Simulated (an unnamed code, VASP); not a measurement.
## C: VASP beside the unnamed code

```
C
1.0
     1.92608    0.00000    0.00000
     0.00000    1.92608    0.00000
     0.00000    0.00000    1.92608
C
1
Direct
  0.00000 0.00000 0.00000
```

Alike in both runs: task relaxation of cell and atoms; functional revPBE; k mesh 16 × 16 × 16; occupations fermi-dirac, width 0.1 eV; no spin polarisation.

|  | VASP | unnamed code |
| --- | --- | --- |
| version | VASP 6.6.1 | unnamed code |
| potentials or method | VASP PAW PBE potentials, release 64 (C), cutoff 600 eV | plane waves (420 eV) with PAW, scalar-relativistic |
| valence electrons in the cell | 4 | 4 |

|  | VASP | unnamed code | unnamed code less VASP |
| --- | --- | --- | --- |
| relaxed volume (Å³/atom) | 5.59 | 5.60 | +0.010 |
| relaxed length of the cell vector where the two differ most in proportion (Å) | 1.774 | 1.775 | +0.0011 |

VASP's potentials were made for PBE, not for revPBE.

Noted on VASP's run: the volume moved by over 15 %.

Run times:

|  | VASP | unnamed code |
| --- | --- | --- |
| wall time | not given | 2 s |
| run on | 1 core | 2 threads |
| processor | Intel Xeon Platinum 8259CL (Skylake/Cascade Lake) | AMD EPYC 9R45 (Zen 5) |
| launch command | `mpirun -np 1 vasp_std > vasp.out` | `dft run input.yaml --threads 2 --pin off --max-ram 5120MiB --backend cpu --events-out ev --progress --plain --runs-dir out` |

Each time is that of a single run on a host shared with other jobs, which can slow it. The unnamed code's time covers its whole relaxation, of 8 steps. The unnamed code was a development build.
